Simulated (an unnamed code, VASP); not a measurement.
# ZrS: VASP beside the unnamed code

File POSCAR:

```
ZrS
1.0
    0.0000000000      2.6250000000      2.6250000000
    2.6250000000      0.0000000000      2.6250000000
    2.6250000000      2.6250000000      0.0000000000
Zr S
1 1
Direct
    0.0000000000      0.0000000000      0.0000000000
    0.5000000000      0.5000000000      0.5000000000
```

INCAR.step1

```
SYSTEM = ZrS
PREC = Accurate
ENCUT = 520
ISMEAR = -1
SIGMA = 0.05
LREAL = .FALSE.
LASPH = .TRUE.
NELM = 150
LMAXMIX = 4
LDAU = .TRUE.
LDAUTYPE = 2
LDAUL = 2 -1
LDAUU = 4.5 0
LDAUJ = 0 0
NBANDS = 16
GGA = PE
ALGO = Normal
EDIFF = 1E-4
LWAVE = .TRUE.
LCHARG = .FALSE.
```

The input INCAR.step2:

```
SYSTEM = ZrS
PREC = Accurate
ENCUT = 520
EDIFF = 1E-6
ISMEAR = -1
SIGMA = 0.05
LREAL = .FALSE.
LASPH = .TRUE.
NELM = 150
ALGO = Normal
ISIF = 2
LWAVE = .FALSE.
LCHARG = .TRUE.
LMAXMIX = 4
LDAU = .TRUE.
LDAUTYPE = 2
LDAUL = 2 -1
LDAUU = 4.5 0
LDAUJ = 0 0
LDAUPRINT = 1
METAGGA = R2SCAN
LMIXTAU = .TRUE.
LUSE_VDW = .TRUE.
IVDW_NL = 2
BPARAM = 11.95
CPARAM = 0.0093
LELF = .TRUE.
LVHAR = .TRUE.
NBANDS = 16
ISTART = 1
```

File KPOINTS:

```
regular mesh
0
G
  9 9 9
  0 0 0
```

File input.yaml:

```yaml
crystal:
  lattice:
    - [0.0, 2.625, 2.625]
    - [2.625, 0.0, 2.625]
    - [2.625, 2.625, 0.0]
  atoms:
    - { symbol: Zr, position: [0.0, 0.0, 0.0] }
    - { symbol: S, position: [0.5, 0.5, 0.5] }
hamiltonian:
  xc: r2scan
  pseudopotentials: { kind: paw }
  dispersion: rvv10
  hubbard:
    sites: [{ species: Zr, l: d, u_eff: 4.5 }]
    projectors: all-electron-atomic
kpoints:
  mp_grid: { grid: [9, 9, 9] }
scf:
  occupations: { method: fermi_dirac, width: 0.05 }
output:
  forces: true
  stress: true
  eigenvalues: true
```

Alike in both runs: task single point; functional r2SCAN; dispersion rVV10; k mesh 9 × 9 × 9; occupations fermi-dirac, width 0.05 eV; no spin polarisation; Hubbard terms Zr d U = 4.5 eV.

```csv
,VASP,unnamed code
version,VASP 6.6.1,unnamed code
potentials or method,"VASP PAW PBE potentials, release 64 (Zr_sv, S)",unnamed-code PAW
plane-wave cutoff (eV),520,500
valence electrons in the cell,18,18
```

The unnamed code gave:

| Quantity | Value |
| --- | --- |
| gap on the k mesh at the Fermi level (eV) | none |
| pressure (GPa) | -2.9 |

Problem. Which values does VASP return?

Solution. gap on the k mesh at the Fermi level (eV): none; pressure (GPa): 3.7.

VASP's potentials were made for PBE, not for r2SCAN. The programs project onto different local orbitals, so the same U acts differently, and such runs can settle in different states. A gap of «none» marks a metal or a gap that the smearing closes.

How long it took:

- unnamed code: 4.4 s of wall time on 1 thread of an Intel Xeon Platinum 8581C (Emerald Rapids), started by `dft run input.yaml --threads 1 --pin off --max-ram 2560MiB --backend cpu --events-out ev --progress --plain --runs-dir out`.

Each run was timed once on a host shared with other jobs, which can slow it. A run may also have computed things that aren't shown. The unnamed code was a development build. These times show the scale of the cost.
